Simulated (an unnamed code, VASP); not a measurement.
**Ta5N4 in VASP and in the unnamed code**

Contents of INCAR:

```
PREC = Accurate
ENCUT = 520
EDIFF = 1E-6
ISMEAR = 0
SIGMA = 0.05
LREAL = False
LASPH = True
NELM = 120
ALGO = Normal
ISIF = 2
LWAVE = False
LCHARG = False
LDIPOL = True
IDIPOL = 3
DIPOL = 0.5 0.5 0.499
GGA = PS
NBANDS = 48
GGA_COMPAT = False
NELMDL = -8
```

Contents of KPOINTS:

```
regular mesh
0
Gamma
  24 24 1
```

POSCAR

```
Ta5N4
1.0
    2.9379988600      0.0000000000      0.0000000000
   -1.4689994300      2.5443816500      0.0000000000
    0.0000000000      0.0000000000     31.5320002938
Ta N
5 4
Direct
    0.3333333333      0.6666666665      0.3171381424
    0.3333333333      0.6666666665      0.4085690712
    0.3333333333      0.6666666665      0.4996772714
    0.3333333333      0.6666666665      0.5907211627
    0.3333333333      0.6666666665      0.6813098955
    0.0000000000      0.0000000000      0.3628536068
    0.0000000000      0.0000000000      0.4542845356
    0.0000000000      0.0000000000      0.5451200907
    0.0000000000      0.0000000000      0.6352189026
```

Input for the unnamed code:

```yaml
crystal:
  lattice:
    - [2.93799886, 0.0, 0.0]
    - [-1.46899943, 2.54438165, 0.0]
    - [0.0, 0.0, 31.5320002938]
  atoms:
    - { symbol: Ta, position: [0.3333333333, 0.6666666665, 0.3171381424] }
    - { symbol: "N", position: [0.0, 0.0, 0.3628536068] }
    - { symbol: Ta, position: [0.3333333333, 0.6666666665, 0.4085690712] }
    - { symbol: "N", position: [0.0, 0.0, 0.4542845356] }
    - { symbol: Ta, position: [0.3333333333, 0.6666666665, 0.4996772714] }
    - { symbol: "N", position: [0.0, 0.0, 0.5451200907] }
    - { symbol: Ta, position: [0.3333333333, 0.6666666665, 0.5907211627] }
    - { symbol: "N", position: [0.0, 0.0, 0.6352189026] }
    - { symbol: Ta, position: [0.3333333333, 0.6666666665, 0.6813098955] }
basis:
  ecutwfc: 420
  fft_grid_basis: typed
kpoints:
  mp_grid: { grid: [24, 24, 1] }
hamiltonian:
  xc: pbesol
scf:
  occupations: { method: gaussian, width: 0.05 }
output:
  forces: true
  eigenvalues: true
  band_densities:
    - { e_range: [-2.0, -1.0] }
    - { e_range: [-1.0, -0.5] }
    - { e_range: [-0.5, -0.25] }
    - { e_range: [-0.25, 0.0] }
    - { e_range: [0.0, 0.25] }
    - { e_range: [0.25, 0.5] }
    - { e_range: [0.5, 1.0] }
    - { e_range: [1.0, 1.5] }
  band_residual_tolerance: 1.0e-05
  write_potential: true
  elf: true
  write_density: true
  volumetric_format: npy
efield:
  axis: 3
  dipole_correction: true
  ramp_width: 0.04
checkpoint:
  read: start.run
  write: ck
  compress: false
  write_wavefunctions: false
  write_every: 100000
```

Alike in both runs: task single point; functional PBEsol; k mesh 24 × 24 × 1; occupations gaussian, width 0.05 eV; no spin polarisation.

|  | VASP | unnamed code |
| --- | --- | --- |
| version | VASP 6.6.1 | unnamed code |
| potentials or method | VASP PAW PBE potentials, release 64 (Ta_pv, N) | scalar-relativistic, plane waves, PAW |
| plane-wave cutoff (eV) | 520 | 420 |
| valence electrons in the cell | 75 | 85 |

The unnamed code gave:

- gap on the k mesh at the Fermi level (eV): none
- rms of the force components (eV/Å): 0.119

Task: Which values does VASP return?

Result: gap on the k mesh at the Fermi level (eV): none; rms of the force components (eV/Å): 0.116.

VASP's potentials were made for PBE, not for PBEsol. A gap of «none» marks a metal or a gap that the smearing closes. VASP's potentials hold 75 valence electrons a cell and the unnamed code's 85, so a difference there can come from the potentials and not from the codes. The unnamed code's warnings: xc potential rough in thin density.

Neither program's run includes spin-orbit coupling.

Run times:

|  | VASP | unnamed code |
| --- | --- | --- |
| wall time | not given | 230 s |
| run on | 1 core | 1 thread |
| processor | virtual AMD Turin | Arm Neoverse N1 |
| launch command | `mpirun -np 1 vasp_std > vasp.out` | `dft run input.yaml --threads 1 --pin off --max-ram 2211MiB --backend cpu --events-out ev --progress --plain --runs-dir out` |

Each time is that of a single run on a host shared with other jobs, which can slow it. A run may also have computed things that aren't shown. The unnamed code was a development build. These times show the scale of the cost.
